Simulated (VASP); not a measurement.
# H15C2NO6 in VASP: further runs, part 2 of 2

VASP 6.6.1. Earlier steps stand in the parts before.

### Step 3. Single point, PBE+D3(BJ)

INCAR

```
SYSTEM = H15C2NO6
PREC = Accurate ; ENCUT = 520
EDIFF = 1E-6 ; ISMEAR = -1
SIGMA = 0.05 ; LREAL = .False.
LASPH = .True. ; NELM = 120
ALGO = Normal ; ISIF = 2
LWAVE = .False. ; LCHARG = .False.
GGA = PE ; IVDW = 12
NBANDS = 50 ; GGA_COMPAT = .False.
```

KPOINTS

```
regular mesh
0
Gamma
  1 1 1
  0 0 0
```

POSCAR

```
H15C2NO6
1.0
    7.0277810000      0.0000000000      0.0000000000
    0.0000000000      7.0277810000      0.0000000000
    0.0000000000      0.0000000000      7.0277810000
O H C N
6 15 2 1
Direct
    0.4124630520      0.6987696401      0.5804250303
    0.8649671923      0.7056281350      0.5080124153
    0.2520710307      0.1679762076      0.4081658208
    0.4528314129      0.2335587862      0.8117071377
    0.0833833610      0.8430968466      1.1591425515
    0.6747933665      0.4619381281      0.3016883992
    0.5417641785      0.6279649295      0.5601199013
    0.3832504172      0.6496787535      0.7058700321
    1.0066904475      0.7090146947      0.5768677197
    0.8402652274      0.5679032969      0.4821721109
    0.2343129360      0.1186434239      0.2835745735
    0.3027840509      0.2976046066      0.4141847903
    0.4646843719      0.1343382783      0.7220629100
    0.3575239467      0.1787050564      0.8990177696
   -0.0416774512      0.8335347957      1.0900026623
    0.1505880732      0.7447443226      1.0893623464
    0.7367048006      0.5546416429      0.2419824977
    0.5495191156      0.5039428519      0.2905895901
    0.7244107351      0.1258149621      0.0860015416
    0.5865293753      0.1346370924      0.2490686605
    0.7595285055     -0.0616126200      0.2711809033
    0.6618305266      0.0212158005      0.1858765946
    0.5301388874     -0.0998181361      0.0813628085
    0.4204314278     -0.1911414143     -0.0048379424
```

Potentials or basis: VASP PAW PBE potentials, release 64 (O, H, C, N).

Launch:

```bash
$ cat potpaw_PBE.64/O/POTCAR potpaw_PBE.64/H/POTCAR potpaw_PBE.64/C/POTCAR potpaw_PBE.64/N/POTCAR > POTCAR
$ mpirun -np 1 vasp_gam > vasp.out
```

OUTCAR:

```text
SYSTEM = H15C2NO6
   PREC = Accurate
   ENCUT = 520
   EDIFF = 1E-6
   ISMEAR = -1
   LREAL = .False.
   LASPH = .True.
   NELM = 120
   ISIF = 2
   GGA = PE
   IVDW = 12
 IVDW          = 12

 ion  position               nearest neighbor table
   1  0.412  0.699  0.580-   8 0.97   7 1.05
   2  0.865  0.706  0.508-  10 1.00   9 1.11
   3  0.252  0.168  0.408-  11 0.95  12 0.98
   4  0.453  0.234  0.812-  13 0.94  14 0.99
   5  0.083  0.843  0.159-  16 0.97  15 1.01
   6  0.675  0.462  0.302-  17 0.89  18 0.93
   7  0.542  0.628  0.560-   1 1.05
   8  0.383  0.650  0.706-   1 0.97
   9  0.007  0.709  0.577-   2 1.11
  10  0.840  0.568  0.482-   2 1.00
  11  0.234  0.119  0.284-   3 0.95
  12  0.303  0.298  0.414-   3 0.98
  13  0.465  0.134  0.722-   4 0.94
  14  0.358  0.179  0.899-   4 0.99
  15  0.958  0.834  0.090-   5 1.01
  16  0.151  0.745  0.089-   5 0.97
  17  0.737  0.555  0.242-   6 0.89
  18  0.550  0.504  0.291-   6 0.93
  19  0.724  0.126  0.086-  22 1.11
  20  0.587  0.135  0.249-  22 1.05
  21  0.760  0.938  0.271-  22 1.08
  22  0.662  0.021  0.186-  20 1.05  21 1.08  19 1.11  23 1.46
  23  0.530  0.900  0.081-  24 1.17  22 1.46
  24  0.420  0.809  0.995-  23 1.17

  LATTYP: Found a simple cubic cell.
 ALAT       =     7.0277810000

  Lattice vectors:

 A1 = (   7.0277810000,   0.0000000000,   0.0000000000)
 A2 = (   0.0000000000,   7.0277810000,   0.0000000000)
 A3 = (   0.0000000000,   0.0000000000,   7.0277810000)

Analysis of symmetry for initial positions (statically):
=====================================================================
 Subroutine PRICEL returns:
 Original cell was already a primitive cell.

 Routine SETGRP: Setting up the symmetry group for a
 simple cubic supercell.

[... 156 lines left out ...]
   IMIX   =      4    mixing-type and parameters
     AMIX     =   0.40;   BMIX     =  1.00
     AMIX_MAG =   1.60;   BMIX_MAG =  1.00
  volume/ion in A,a.u.               =      14.46        97.60
  Fermi-wavevector in a.u.,A,eV,Ry     =   0.931787  1.760822 11.812943  0.868227
  Thomas-Fermi vector in A             =   2.058317
   LORBIT       =      0    0 simple, 1 ext, 2 COOP (PROOUT), +10 PAW based schemes
   GGA     = PE    functional components
   LHFCALC =     F    Hartree Fock is set to
   AEXX    =    0.0000 exact exchange contribution
   IVDW    =    12    specifies the selected vdW correction
   LEPSILON=     F    determine dielectric tensor
   LRPA    =     F    only Hartree local field effects (RPA)
 non-spin polarized calculation
  energy-cutoff  :      520.00
  volume of cell :      347.10
 maximum number of plane-waves:      4658
 NGX is ok and might be reduce to    54

 number of electron      64.0000004 magnetization

 Free energy of the ion-electron system (eV)
  ---------------------------------------------------
  ext. energy  EPLUGINS =         0.00000000
  ---------------------------------------------------
  free energy    TOTEN  =      -121.49919594 eV

  energy without entropy =     -121.49919594  energy(sigma->0) =     -121.49919594

 E-fermi :  -2.9422     XC(G=0):  -5.6713

 val. band max:       -4.1773051406   @ k =   0.0000   0.0000   0.0000
 cond. band min:      -0.0147446304   @ k =   0.0000   0.0000   0.0000
 fundamental gap:      4.1625605102
 Fermi energy:        -2.9421727356

 k-point     1 :       0.0000    0.0000    0.0000
  band No.  band energies     occupation
      1     -24.6544      2.00000
      2     -22.8484      2.00000
      3     -22.7841      2.00000
      4     -22.5879      2.00000
      5     -22.1378      2.00000
      6     -21.8332      2.00000
[... 36 lines left out ...]
     43       4.5745      0.00000
     44       5.0197      0.00000
 [bands above 44 left out]

------------------------ aborting loop because EDIFF is reached ----------------------------------------

 Edisp (eV)   -0.69958

 E8    (eV) :    -0.1543

  FORCE on cell =-STRESS in cart. coord.  units (eV):
  Direction    XX          YY          ZZ          XY          YZ          ZX
  --------------------------------------------------------------------------------------
  -------------------------------------------------------------------------------------
  Total      -0.47822     0.22771     3.35392    -0.12502    -0.70911    -5.93942
  in kB      -2.20742     1.05109    15.48134    -0.57710    -3.27318   -27.41576
  external pressure =        4.78 kB  Pullay stress =        0.00 kB

 VOLUME and BASIS-vectors are now :
 -----------------------------------------------------------------------------
  energy-cutoff  :      520.00
  volume of cell :      347.10
      direct lattice vectors                 reciprocal lattice vectors
     7.027781000  0.000000000  0.000000000     0.142292425  0.000000000  0.000000000
     0.000000000  7.027781000  0.000000000     0.000000000  0.142292425  0.000000000
     0.000000000  0.000000000  7.027781000     0.000000000  0.000000000  0.142292425

 POSITION                                       TOTAL-FORCE (eV/Angst)
 -----------------------------------------------------------------------------------
      2.89870      4.91080      4.07910         2.338534     -1.665783     -0.697753
      6.07880      4.95900      3.57020         3.532478     -0.650312      1.925225
      1.77150      1.18050      2.86850         0.238594      0.564217      1.796314
      3.18240      1.64140      5.70450        -0.648307      0.919328      1.626063
      0.58600      5.92510      1.11842        -1.997222     -0.216149     -0.998672
      4.74230      3.24640      2.12020        -0.973544     -4.607118      2.417459
[... 16 lines left out ...]
      3.72570      6.32628      0.57180        -0.289046      0.010527     -0.252626
      2.95470      5.68448      6.99378         0.901974      0.031174      0.436154
 -----------------------------------------------------------------------------------
    total drift:                               -0.000170      0.000025     -0.000308

  FREE ENERGIE OF THE ION-ELECTRON SYSTEM (eV)
  ---------------------------------------------------
  free  energy   TOTEN  =      -122.1987794247 eV

  energy  without entropy=     -122.1987794246  energy(sigma->0) =     -122.19877942
```

OSZICAR:

```text
N       E                     dE             d eps       ncg     rms          rms(c)
DAV:   1     0.540879643625E+03    0.54088E+03   -0.31513E+04   100   0.112E+03
DAV:   2    -0.659497725470E+02   -0.60683E+03   -0.55952E+03   126   0.289E+02
DAV:   3    -0.134569104541E+03   -0.68619E+02   -0.68069E+02   128   0.102E+02
DAV:   4    -0.135845129313E+03   -0.12760E+01   -0.12718E+01   128   0.162E+01
DAV:   5    -0.135865292431E+03   -0.20163E-01   -0.20156E-01   128   0.195E+00    0.220E+01
DAV:   6    -0.122648217835E+03    0.13217E+02   -0.39840E+01   112   0.260E+01    0.955E+00
DAV:   7    -0.121845972649E+03    0.80225E+00   -0.17978E+00   128   0.585E+00    0.578E+00
DAV:   8    -0.121509525341E+03    0.33645E+00   -0.61933E-01   128   0.381E+00    0.143E+00
DAV:   9    -0.121493145798E+03    0.16380E-01   -0.69972E-02   128   0.135E+00    0.487E-01
DAV:  10    -0.121495456232E+03   -0.23104E-02   -0.19100E-02   120   0.681E-01    0.247E-01
DAV:  11    -0.121498014473E+03   -0.25582E-02   -0.49758E-03   112   0.338E-01    0.131E-01
DAV:  12    -0.121498975198E+03   -0.96073E-03   -0.13140E-03   104   0.218E-01    0.568E-02
DAV:  13    -0.121499211665E+03   -0.23647E-03   -0.49149E-04   104   0.116E-01    0.318E-02
DAV:  14    -0.121499224848E+03   -0.13183E-04   -0.81277E-05   120   0.561E-02    0.162E-02
DAV:  15    -0.121499198111E+03    0.26737E-04   -0.26929E-05   104   0.333E-02    0.528E-03
DAV:  16    -0.121499196166E+03    0.19456E-05   -0.73746E-06   112   0.124E-02    0.379E-03
DAV:  17    -0.121499195941E+03    0.22441E-06   -0.19651E-06    96   0.843E-03
   1 F= -.12219878E+03 E0= -.12219878E+03  d E =-.509491E-10
```

Run time: 42 s. Hardware: 1 thread of Intel Xeon 8481C, shared host; peak memory 0.37 GiB.

Results:

* Free energy: -122.1988 eV
* Pressure: 0.5 GPa
* Largest force: 5.835 eV/Å
* Dispersion energy per atom: -0.029 eV

Forces in eV/Å, atoms in the order of the input:
```
O    2.339 -1.666 -0.698
O    3.532 -0.650  1.925
O    0.239  0.564  1.796
O   -0.648  0.919  1.626
O   -1.997 -0.216 -0.999
O   -0.974 -4.607  2.417
H   -2.084  1.520  0.282
H   -0.226  0.121  0.490
H   -3.688 -0.089 -2.033
H    0.352  0.880  0.408
H   -0.155 -0.123 -1.149
H   -0.315 -0.469 -0.501
H    0.208 -1.219 -1.385
H    0.369  0.372 -0.399
H    1.047  0.519  0.880
H    0.858  0.041  0.032
H    3.216  3.990 -2.791
H   -2.525  0.494 -0.022
H    0.788 -0.872 -0.485
H   -1.097  0.402  1.880
H    0.290  0.193  0.594
C   -0.141 -0.144 -2.054
C   -0.289  0.011 -0.253
N    0.902  0.031  0.436
```

Caveat: the k points lie up to 0.89 Å⁻¹ apart, too coarse for converged energies, forces and pressures; the atoms stand as in a frame of molecular dynamics.

### Step 4. Single point, PBE+D3(BJ)

INCAR

```
PREC = Accurate
ENCUT = 520
EDIFF = 1E-6
ISMEAR = -1
SIGMA = 0.05
LREAL = False
LASPH = True
NELM = 120
ALGO = Normal
ISIF = 2
LWAVE = False
LCHARG = False
GGA = PE
IVDW = 12
NBANDS = 50
GGA_COMPAT = False
```

KPOINTS

```
Automatic mesh
0
Gamma
  1 1 1
```

POSCAR

```
H15C2NO6
1.0
    7.0277810000      0.0000000000      0.0000000000
    0.0000000000      7.0277810000      0.0000000000
    0.0000000000      0.0000000000      7.0277810000
O H C N
6 15 2 1
Direct
    0.1797011034      0.5520234623      0.7166700271
    1.0099774025      0.6213341025      0.3066828633
    0.2101801408      0.1614307560      0.4083508009
    0.3963413203      0.1508584289      0.8858272618
    0.1099066690      0.8432249098      1.0010983552
    0.6161546582      0.4980661748      0.2125137366
    0.0954639879      0.5450938212      0.6086700767
    0.1095651672      0.5171333597      0.8202589125
    1.0129940019      0.6851095673      0.1840979393
    0.9052074901      0.5338242612      0.2817247720
    0.2694022480      0.2890812904      0.4224946679
    0.2418544346      0.1280347239      0.2754354468
    0.4089484291      0.0747177523      0.7603680308
    0.5235222896      0.1246339350      0.9464296056
    0.2435192559      0.8756960412      1.0262271975
    0.1264268195      0.8234320335      0.8555474338
    0.5177736756      0.4714290329      0.1205928301
    0.5842100088      0.6308819242      0.2339429757
    0.7273561882      0.0852616210      0.4606574963
    0.8460707583      0.0808932435      0.2483856569
    0.6674226189      0.2456394131      0.2770860390
    0.7017577810      0.1041011380      0.3052457098
    0.5603048814     -0.0322576927      0.2483145107
    0.4595618446     -0.1624694907      0.2232425854
```

Launch:

```bash
$ cat potpaw_PBE.64/O/POTCAR potpaw_PBE.64/H/POTCAR potpaw_PBE.64/C/POTCAR potpaw_PBE.64/N/POTCAR > POTCAR
$ mpirun -np 1 vasp_gam > vasp.out
```

It took 42 s on 1 thread of Intel Xeon 8481C, shared host; peak memory 0.37 GiB.

Results (log left out):

```yaml
Free_energy: -123.4400 eV
Pressure: 0.3 GPa
Largest_force: 3.636 eV/Å
Dispersion_energy_per_atom: -0.029 eV
```

Forces on the atoms (eV/Å):
```
O    2.140  1.142 -2.531
O   -0.529 -0.670  0.378
O    0.639  0.807 -0.512
O    1.694 -1.514 -1.346
O    0.520  0.012 -2.706
O    0.267 -0.649 -0.079
H   -0.261  0.148 -0.689
H   -1.853 -1.109  2.925
H    0.723  0.735 -0.439
H   -0.154 -0.177  0.323
H   -0.515 -0.642  0.048
H   -0.319  0.034  0.640
H   -0.408  1.361  1.830
H   -1.210  0.265 -0.648
H   -0.188 -0.037  0.612
H   -0.708 -0.050  2.047
H   -0.290 -0.499 -0.534
H   -0.072  0.825  0.470
H   -0.366  0.174 -0.285
H   -0.294 -0.375 -0.466
H   -0.748  2.112 -0.289
C    1.083 -2.088  1.066
C    0.898 -0.550  0.503
N   -0.050  0.744 -0.318
```

Stress tensor (GPa, compression positive):
```
-0.28 -0.21 -0.48
-0.21  1.91 -1.04
-0.48 -1.04 -0.83
```

Levels at points of the mesh, in eV from the Fermi level:
```csv
k point,band 28,band 29,band 30,band 31,band 32,band 33,band 34,band 35,band 36,band 37
"(0.00, 0.00, 0.00)",-2.24,-2.08,-1.86,-1.59,-1.28,2.80,3.86,4.01,5.36,5.87
```

Caveat: the k points lie up to 0.89 Å⁻¹ apart, too coarse for converged energies, forces and pressures.

### Step 5. The runs side by side

| cell | pressure (GPa) | largest force (eV/Å) |
| --- | --- | --- |
| as given, atomic positions A | -0.8 | 3.77 |
| as given, atomic positions B | 0.5 | 5.84 |
| as given, atomic positions C | 0.3 | 3.64 |

Alike in all rows: task single point; level PBE+D3(BJ); potentials or basis VASP PAW PBE potentials, release 64 (O, H, C, N); no spin polarisation; k mesh 1 × 1 × 1; cutoff (eV) 520; smearing fermi-dirac 0.05 eV.

Caveats: all runs use coarse meshes; the atoms stand as in a frame of molecular dynamics (at least some runs).

Total energies depend on the potentials used, so only differences within one code and one set of settings carry meaning.
